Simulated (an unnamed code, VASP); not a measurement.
# BaF2 in VASP and in the unnamed code

```
CELL_PARAMETERS angstrom
0.00000 3.10005 3.10005
3.10005 0.00000 3.10005
3.10005 3.10005 0.00000
ATOMIC_POSITIONS crystal
Ba 0.00000 0.00000 0.00000
F 0.25000 0.25000 0.25000
F 0.75000 0.75000 0.75000
```

Alike in both runs: task single point; functional PBE; k mesh 6 × 6 × 6; occupations gaussian, width 0.05 eV; no spin polarisation.

|  | VASP | unnamed code |
| --- | --- | --- |
| version | VASP 6.6.1 | unnamed code |
| potentials or method | VASP PAW PBE potentials, release 64 (Ba_sv, F_h) | scalar-relativistic, plane waves, PAW |
| plane-wave cutoff (eV) | 1350 | 420 |
| valence electrons in the cell | 24 | 24 |

VASP gave:

| Quantity | Value |
| --- | --- |
| gap on the k mesh at the Fermi level (eV) | 6.78 |
| least direct gap on the mesh (eV) | 6.85 |
| pressure (GPa) | 2.2 |

Problem. Which values does the unnamed code return?

Solution. gap on the k mesh at the Fermi level (eV): 6.85; least direct gap on the mesh (eV): 6.93; pressure (GPa): 1.3.

Neither program's run includes spin-orbit coupling.

How long it took:

- unnamed code: 1.3 s of wall time on 1 thread of an Arm Neoverse V1, started by `dft run input.yaml --threads 1 --pin off --max-ram 2560MiB --backend cpu --events-out ev --progress --plain --runs-dir out`.

Each time is that of a single run on a shared host, so it is rough. A run may also have computed things that aren't shown. The unnamed code was a development build.
